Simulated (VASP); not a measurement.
MgO, 2 atoms in the cell. It takes space group Fm-3m (No. 225, cubic). Conventional cell: a = 4.204 Å, b = 4.204 Å, c = 4.204 Å, α = 90.00°, β = 90.00°, γ = 90.00°. Within 2.8 Å of Mg (site symmetry m-3m) lie 6 O at 2.10 Å. Within 2.8 Å of O (site symmetry m-3m) lie 6 Mg at 2.10 Å. 

```yaml
Program: VASP 6.6.1
Task: single point
Functional: r2SCAN
Potentials_or_basis: VASP PAW PBE potentials, release 64 (Mg, O)
Cutoff: 660 eV
k_mesh: 10 × 10 × 10
Occupations: gaussian, width 0.02 eV
Spin: no spin polarisation
Dipole_correction: no
Further_INCAR_settings: ALGO = Normal; EDIFF = 1e-06; NBANDS = 11
```

Potentials or basis: VASP PAW PBE potentials, release 64 (Mg, O).

Command:

```bash
$ cat potpaw_PBE.64/Mg/POTCAR potpaw_PBE.64/O/POTCAR > POTCAR
$ cp INCAR.step1 INCAR
$ mpirun -np 1 vasp_std > vasp.out
$ cp INCAR.step2 INCAR
$ mpirun -np 1 vasp_std > vasp.out
```

Hardware: 1 thread of Intel Xeon 8481C, with other jobs on the host.

Task: Estimate the wall time of this run.

Result: It took 78 s on 1 thread of Intel Xeon 8481C, with other jobs on the host, peak memory 0.17 GiB. Counts: k points 47.
